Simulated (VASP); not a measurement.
Input of a VASP 6.6.1 run:

File INCAR:

```
SYSTEM = LiBPt3
ALGO = Normal
EDIFF = 1E-7
ENCUT = 520
GGA = PE
ISIF = 2
ISMEAR = 0
LASPH = .TRUE.
LCHARG = .FALSE.
LREAL = Auto
LWAVE = .FALSE.
NBANDS = 67
NELM = 60
PREC = Accurate
SIGMA = 0.1
```

The input KPOINTS:

```
k-points
0
G
  3 3 3
  0 0 0
```

POSCAR

```
LiBPt3
1.0
    5.6053770000     -0.0471630000     -0.3433390000
   -0.2486770000      6.5111280000      0.6434210000
   -0.9069350000      0.8239710000      6.3289930000
B Pt Li
3 9 3
Direct
    0.2284457637      0.4620178696      0.7337123521
    0.7689768117      0.3804164331      0.5327847270
    0.1001085946      1.0049554393      0.4916130814
    0.8012245377      0.9667252089      0.8159044149
    0.6249218695      0.9892808116      0.3315786572
    0.3857972972      0.8053412033      0.6383704036
    0.6544464987      0.3425007761      0.8429923709
    0.9790181584      0.1225068599      0.1534357250
    0.1575200850      0.3534941943      0.4349888206
    0.7844766307      0.5251273930      0.1633426407
    0.1486549065      0.7478350942      0.2762694196
    0.2392178759      0.1374574280      0.8564504386
    0.4884650624      0.7865969260      0.0395720339
    0.3672556582      0.3234762149      0.1592918180
    0.8345897604      0.6981394389      0.6159239926
```

Potentials or basis: VASP PAW PBE potentials, release 64 (B, Pt, Li_sv).

Command:

```bash
$ cat potpaw_PBE.64/B/POTCAR potpaw_PBE.64/Pt/POTCAR potpaw_PBE.64/Li_sv/POTCAR > POTCAR
$ mpirun -np 1 vasp_std > vasp.out
```

Predict the band gap on the k mesh.

zero (bands 54 and 55 overlap by 0.07 eV).

Estimate the largest force.

3.556 eV/Å.

Forces on the atoms (eV/Å):
```
B    1.786  0.064 -0.689
B    0.078 -0.674 -0.534
B    0.012  0.341 -0.230
Pt  -0.051 -0.299 -1.044
Pt  -0.952  0.201  0.860
Pt  -1.395 -1.297  1.689
Pt   0.020  1.353 -2.964
Pt   0.458  0.430  0.272
Pt  -0.663 -0.577  3.446
Pt  -0.856 -0.855  0.794
Pt   0.950  1.443 -1.214
Pt   0.018 -0.389 -0.313
Li  -0.678  0.259  0.304
Li   0.659  0.474 -0.307
Li   0.613 -0.473 -0.070
```

Caveat: the k points lie up to 0.38 Å⁻¹ apart; spin-orbit coupling is left out, which moves the levels of the heavy elements.

The PBE single point behind this (15 atoms in its input) needed 4.5 min (wall time) on one MPI rank of AMD EPYC 9R45 (Zen 5). The host was shared, so the time is rough.
